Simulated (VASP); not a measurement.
A run of VASP 6.6.1 is set up as follows.

File INCAR:

```
SYSTEM = TaTeSe
PREC     = Accurate       ! precision mode
ENCUT    = 400            ! plane-wave cutoff, eV
EDIFF    = 1E-6           ! SCF threshold, eV
ISMEAR   = 0              ! smearing method
SIGMA    = 0.1            ! smearing width, eV
LREAL    = .False.        ! projectors in reciprocal space
LASPH    = .True.         ! aspherical terms in the spheres
NELM     = 120            ! most SCF steps
ALGO     = Normal         ! electronic algorithm
ISIF     = 2              ! what is computed and relaxed
LWAVE    = .False.        ! write WAVECAR
LCHARG   = .False.        ! write CHGCAR
LDIPOL   = .True.       
IDIPOL   = 3            
DIPOL    = 0.5 0.5 0.500
GGA      = PE             ! functional
IVDW     = 12             ! dispersion correction
NBANDS   = 18             ! bands
GGA_COMPAT= .False.      
NELMDL   = -8
```

The input KPOINTS:

```
regular mesh
0
Gamma
  15 15 1
  0 0 0
```

File POSCAR:

```
TaTeSe
1.0
    3.5960000000      0.0000000000      0.0000000000
   -1.7980000000      3.1142273520      0.0000000000
    0.0000000000      0.0000000000     32.0000000000
Ta Se Te
1 1 1
Direct
    0.0000000000      0.0000000000      0.5030812071
    0.3333333333      0.6666666667      0.5521685840
    0.6666666667      0.3333333333      0.4446685840
```

Potentials or basis: VASP PAW PBE potentials, release 64 (Ta_pv, Se, Te).

The run is started by

```bash
$ cat potpaw_PBE.64/Ta_pv/POTCAR potpaw_PBE.64/Se/POTCAR potpaw_PBE.64/Te/POTCAR > POTCAR
$ mpirun -np 1 vasp_std > vasp.out
```

(1) Predict the largest force.

(2) What does it give for the dispersion energy per atom?

(3) Estimate the band gap on the k mesh.

Answers

(1) 0.180 eV/Å.

(2) -0.334 eV.

(3) zero (an odd number of electrons rules out a gap without spin polarisation).

Caveat: spin-orbit coupling is left out, which moves the levels of the heavy elements; an odd number of electrons without spin polarisation forces a metal; a magnetic or distorted state may lie lower.

The PBE+D3(BJ) single point behind this (3 atoms in its input) needed 3.7 min of wall time on one MPI rank of Intel Xeon 8481C. The host was shared, so the time is rough.
